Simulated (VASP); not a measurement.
Wanted: the native input for a VASP 6.6.1 run.

- Task: single point
- Functional: PBE
- Potentials or basis: VASP PAW PBE potentials, release 64 (S)
- Cutoff: 520 eV
- k mesh: 12 × 12 × 12
- Occupations: fermi-dirac, width 0.05 eV
- Spin: no spin polarisation
- Dipole correction: no
- Further INCAR settings: ALGO = Normal; EDIFF = 1e-06; NBANDS = 13

The structure of S lies in POSCAR:

```
S
1.0
    0.0000000000      2.8766606276      2.8766606276
    2.8766606276      0.0000000000      2.8766606276
    2.8766606276      2.8766606276      0.0000000000
S
2
Direct
    0.0000000000      0.0000000000      0.0000000000
    0.2500000000      0.2500000000      0.2500000000
```

This isn't the form of S at room conditions, which is orthorhombic, of S8 rings.

The input as run:

INCAR

```
PREC = Accurate
ENCUT = 520
EDIFF = 1E-6
ISMEAR = -1
SIGMA = 0.05
LREAL = False
LASPH = True
NELM = 80
ALGO = Normal
ISIF = 2
LWAVE = False
LCHARG = False
GGA = PE
NBANDS = 13
```

KPOINTS

```
regular mesh
0
Gamma
  12 12 12
```

Potentials or basis: VASP PAW PBE potentials, release 64 (S).

Command:

```console
$ cat potpaw_PBE.64/S/POTCAR > POTCAR
$ mpirun -np 1 vasp_std > vasp.out
```

It gave:

```yaml
Pressure: 0.8 GPa
Band_gap_on_the_k_mesh: zero (bands 6 and 7 overlap by 1.17 eV)
```

Run time: 35 s on 1 thread of Intel Xeon 8259CL (shared host), peak memory 0.18 GiB.
